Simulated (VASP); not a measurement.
Wanted: the native input for a VASP 6.6.1 run.

* Task: single point
* Functional: PBEsol
* Potentials or basis: VASP PAW PBE potentials, release 64 (Ac, As)
* Cutoff: 520 eV
* k mesh: 8 × 8 × 6
* Occupations: gaussian, width 0.05 eV
* Spin: no spin polarisation
* Dipole correction: no
* Further INCAR settings: ALGO = Normal; EDIFF = 1e-06; NBANDS = 24

The structure of AcAs lies in POSCAR:

```
AcAs
1.0
    5.3451359948      0.0000000001      0.0000000000
   -2.6725679975      4.6290235581      0.0000000000
    0.0000000000      0.0000000000      6.3286800610
Ac As
2 2
Direct
    0.6666666667      0.3333333333      0.0625900023
    0.3333333333      0.6666666667      0.5625900023
    0.6666666667      0.3333333333      0.5626099977
    0.3333333333      0.6666666667      0.0626099977
```

These files were run (other wordings do the same):

INCAR

```
SYSTEM = AcAs
PREC = Accurate
ENCUT = 520
EDIFF = 1E-6
ISMEAR = 0
SIGMA = 0.05
LREAL = .FALSE.
LASPH = .TRUE.
NELM = 100
ALGO = Normal
ISIF = 2
LWAVE = .FALSE.
LCHARG = .TRUE.
GGA = PS
LELF = .TRUE.
LVHAR = .TRUE.
NBANDS = 24
```

KPOINTS

```
Automatic mesh
0
G
  8 8 6
  0 0 0
```

Potentials or basis: VASP PAW PBE potentials, release 64 (Ac, As).

Launch:

```console
$ cat potpaw_PBE.64/Ac/POTCAR potpaw_PBE.64/As/POTCAR > POTCAR
$ mpirun -np 1 vasp_std > vasp.out
```

It gave:

* Pressure: -0.2 GPa
* Band gap on the k mesh: 0.30 eV (least direct gap 0.51 eV)

Caveat: the PAW data sets were made with another functional, which shifts forces and pressure a little; spin-orbit coupling is left out, which moves the levels of the heavy elements.

Wall time 2.4 min on 1 thread of Intel(R) Xeon(R) Platinum 8375C CPU @ 2.90GHz (Ice Lake), on a shared host, peak memory 0.37 GiB.
